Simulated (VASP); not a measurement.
# PbSe in VASP: notebook, part 2 of 3

VASP 6.6.1. Earlier steps stand in the parts before.

## (5) Single point, r2SCAN (28.89 Å³/atom)

This run uses another cell than the first one, of 28.89 Å³/atom.

POSCAR

```
PbSe
1.0
    0.0000000000      3.0682626577      3.0682626577
    3.0682626577      0.0000000000      3.0682626577
    3.0682626577      3.0682626577      0.0000000000
Pb Se
1 1
Direct
    0.5000000000      0.5000000000      0.5000000000
    0.0000000000      0.0000000000      0.0000000000
```

INCAR.step1

```
PREC = Accurate ; ENCUT = 520
ISMEAR = 0 ; SIGMA = 0.05
LREAL = False ; LASPH = True
NELM = 100 ; NBANDS = 17
GGA = PE ; ALGO = Normal
EDIFF = 1E-4 ; LWAVE = True
LCHARG = False
```

INCAR.step2

```
PREC = Accurate ; ENCUT = 520
EDIFF = 1E-7 ; ISMEAR = 0
SIGMA = 0.05 ; LREAL = False
LASPH = True ; NELM = 100
ALGO = Normal ; ISIF = 2
LWAVE = False ; LCHARG = False
METAGGA = R2SCAN ; LMIXTAU = True
NBANDS = 17 ; ISTART = 1
```

KPOINTS

```
regular mesh
0
Gamma
  10 10 10
```

Potentials or basis: VASP PAW PBE potentials, release 64 (Pb_d, Se).

Run with:

```
$ cat potpaw_PBE.64/Pb_d/POTCAR potpaw_PBE.64/Se/POTCAR > POTCAR
$ cp INCAR.step1 INCAR
$ mpirun -np 1 vasp_std > vasp.out
$ cp INCAR.step2 INCAR
$ mpirun -np 1 vasp_std > vasp.out
```

OUTCAR:

```text
PREC = Accurate
   ENCUT = 520
   EDIFF = 1E-7
   ISMEAR = 0
   LREAL = False
   LASPH = True
   NELM = 100
   ISIF = 2
   METAGGA = R2SCAN
   ISTART = 1

 ion  position               nearest neighbor table
   1  0.500  0.500  0.500-   2 3.07   2 3.07   2 3.07   2 3.07   2 3.07   2 3.07
   2  0.000  0.000  0.000-   1 3.07   1 3.07   1 3.07   1 3.07   1 3.07   1 3.07

  LATTYP: Found a face centered cubic cell.
 ALAT       =     6.1365253154

  Lattice vectors:

 A1 = (   0.0000000000,   3.0682626577,   3.0682626577)
 A2 = (   3.0682626577,   0.0000000000,   3.0682626577)
 A3 = (   3.0682626577,   3.0682626577,   0.0000000000)

Analysis of symmetry for initial positions (statically):
=====================================================================
 Subroutine PRICEL returns:
 Original cell was already a primitive cell.

 Routine SETGRP: Setting up the symmetry group for a
 face centered cubic supercell.

 Subroutine GETGRP returns: Found 48 space group operations
 (whereof 48 operations were pure point group operations)
 out of a pool of 48 trial point group operations.

The static configuration has the point symmetry O_h .

Analysis of symmetry for dynamics (positions and initial velocities):
=====================================================================
 Subroutine PRICEL returns:
 Original cell was already a primitive cell.

 Routine SETGRP: Setting up the symmetry group for a
 face centered cubic supercell.

 Subroutine GETGRP returns: Found 48 space group operations
 (whereof 48 operations were pure point group operations)
 out of a pool of 48 trial point group operations.

The dynamic configuration has the point symmetry O_h .

 Subroutine INISYM returns: Found 48 space group operations
 (whereof 48 operations are pure point group operations),
 and found     1 'primitive' translations

----------------------------------------------------------------------------------------

[... 111 lines left out ...]
     AMIX     =   0.40;   BMIX     =  1.00
     AMIX_MAG =   1.60;   BMIX_MAG =  1.00
  volume/ion in A,a.u.               =      28.89       194.93
  Fermi-wavevector in a.u.,A,eV,Ry     =   1.149518  2.172273 17.978613  1.321391
  Thomas-Fermi vector in A             =   2.286187
   LORBIT       =      0    0 simple, 1 ext, 2 COOP (PROOUT), +10 PAW based schemes
   METAGGA = R2SCAN    functional components
   LHFCALC =     F    Hartree Fock is set to
   AEXX    =    0.0000 exact exchange contribution
   IVDW    =     0    specifies the selected vdW correction
   LEPSILON=     F    determine dielectric tensor
   LRPA    =     F    only Hartree local field effects (RPA)
 non-spin polarized calculation
 Gauss-broadening in eV      SIGMA  =   0.05
  energy-cutoff  :      520.00
  volume of cell :       57.77
 maximum number of plane-waves:      1588
   NGX = 17   NGY = 17   NGZ = 17

 number of electron      19.9999997 magnetization

 Free energy of the ion-electron system (eV)
  ---------------------------------------------------
  ext. energy  EPLUGINS =         0.00000000
  ---------------------------------------------------
  free energy    TOTEN  =       -71.93464860 eV

  energy without entropy =      -71.93464860  energy(sigma->0) =      -71.93464860

 E-fermi :   5.0421     XC(G=0): -10.0312

 val. band max:        4.8217876180   @ k =   0.5000   0.0000   0.0000
 cond. band min:       5.4258688707   @ k =   0.5000   0.0000   0.0000
 fundamental gap:      0.6040812526
 Fermi energy:         5.0420834208

 k-point     1 :       0.0000    0.0000    0.0000
  band No.  band energies     occupation
      1     -12.6300      2.00000
      2     -12.6300      2.00000
      3     -12.6300      2.00000
      4     -12.6265      2.00000
      5     -12.6265      2.00000
      6      -9.2596      2.00000
[... 457 lines left out ...]
      4     -12.5978      2.00000
      5     -12.5952      2.00000
      6      -8.1492      2.00000
[... 9 lines left out ...]
     16      16.1193      0.00000
     17      16.8428      0.00000

 [... further k-points ...]

------------------------ aborting loop because EDIFF is reached ----------------------------------------

  FORCE on cell =-STRESS in cart. coord.  units (eV):
  Direction    XX          YY          ZZ          XY          YZ          ZX
  --------------------------------------------------------------------------------------
  -------------------------------------------------------------------------------------
  Total        0.3935330      0.3935330      0.3935330      0.0000000      0.0000000      0.0000000
  in kB       10.9140041     10.9140041     10.9140041      0.0000000      0.0000000      0.0000000
  external PRESSURE =      10.9140041 kB  Pullay stress =       0.0000000 kB

 VOLUME and BASIS-vectors are now :
 -----------------------------------------------------------------------------
  energy-cutoff  :      520.00
  volume of cell :       57.77
      direct lattice vectors                 reciprocal lattice vectors
     0.000000000  3.068262658  3.068262658    -0.162958669  0.162958669  0.162958669
     3.068262658  0.000000000  3.068262658     0.162958669 -0.162958669  0.162958669
     3.068262658  3.068262658  0.000000000     0.162958669  0.162958669 -0.162958669

 POSITION                                       TOTAL-FORCE (eV/Angst)
 -----------------------------------------------------------------------------------
      3.06826      3.06826      3.06826        -0.000000     -0.000000     -0.000000
      0.00000      0.00000      0.00000         0.000000      0.000000      0.000000
 -----------------------------------------------------------------------------------
    total drift:                               -0.000000     -0.000000      0.000000

  FREE ENERGIE OF THE ION-ELECTRON SYSTEM (eV)
  ---------------------------------------------------
  free  energy   TOTEN  =       -71.9346486044 eV

  energy  without entropy=      -71.9346486044  energy(sigma->0) =      -71.93464860
```

OUTCAR.step1:

```text
PREC = Accurate
   ENCUT = 520
   ISMEAR = 0
   LREAL = False
   LASPH = True
[... 701 lines left out ...]
      3.06826      3.06826      3.06826         0.000000      0.000000     -0.000000
      0.00000      0.00000      0.00000        -0.000000      0.000000      0.000000
 -----------------------------------------------------------------------------------
    total drift:                                0.000000     -0.000000      0.000000

  FREE ENERGIE OF THE ION-ELECTRON SYSTEM (eV)
  ---------------------------------------------------
  free  energy   TOTEN  =        -8.1835878550 eV

  energy  without entropy=       -8.1835878428  energy(sigma->0) =       -8.18358785
```

OSZICAR.step1:

```text
N       E                     dE             d eps       ncg     rms          rms(c)
DAV:   1     0.151459162843E+03    0.15146E+03   -0.99402E+03  1598   0.123E+03
DAV:   2     0.300832198100E+01   -0.14845E+03   -0.14397E+03  1680   0.306E+02
DAV:   3    -0.820272301067E+01   -0.11211E+02   -0.11022E+02  2090   0.858E+01
DAV:   4    -0.846940273058E+01   -0.26668E+00   -0.26651E+00  1912   0.148E+01
DAV:   5    -0.847747125169E+01   -0.80685E-02   -0.80681E-02  2349   0.265E+00    0.276E+00
DAV:   6    -0.818519874061E+01    0.29227E+00   -0.71957E-01  2422   0.579E+00    0.155E+00
DAV:   7    -0.818048484693E+01    0.47139E-02   -0.12128E-01  1923   0.167E+00    0.854E-01
DAV:   8    -0.818397085076E+01   -0.34860E-02   -0.13168E-02  1895   0.126E+00    0.167E-01
DAV:   9    -0.818351869870E+01    0.45215E-03   -0.27387E-03  2436   0.517E-01    0.522E-02
DAV:  10    -0.818358785502E+01   -0.69156E-04   -0.22585E-04  1855   0.850E-02
   1 F= -.81835879E+01 E0= -.81835878E+01  d E =-.121702E-07
```

It took 53 s on 1 thread of Intel Xeon 6975P-C (Granite Rapids), shared host; peak memory 0.21 GiB.

Results:

| Quantity | Value |
| --- | --- |
| Free energy | -71.9346 eV |
| Pressure | 1.1 GPa |
| Band gap on the k mesh | 0.60 eV |

Levels at points of the mesh, in eV from the valence-band top:
| k point | band 7 | band 8 | band 9 | band 10 | band 11 | band 12 | band 13 | band 14 |
| --- | --- | --- | --- | --- | --- | --- | --- | --- |
| (0.00, 0.00, 0.00) | -6.36 | -1.99 | -1.99 | -1.99 | 5.03 | 5.03 | 5.03 | 6.98 |
| (0.50, 0.00, 0.00) | -9.02 | -1.58 | -1.58 | 0.00 | 0.60 | 1.93 | 1.93 | 9.08 |
| (0.50, 0.50, 0.00) | -7.53 | -5.09 | -3.34 | -3.34 | 4.06 | 5.97 | 5.97 | 6.45 |

Caveat: the PAW data sets were made with another functional, which shifts forces and pressure a little; spin-orbit coupling is left out, which moves the levels of the heavy elements. A k mesh can miss the band edges.

(Part 2 of 3 ends here.)
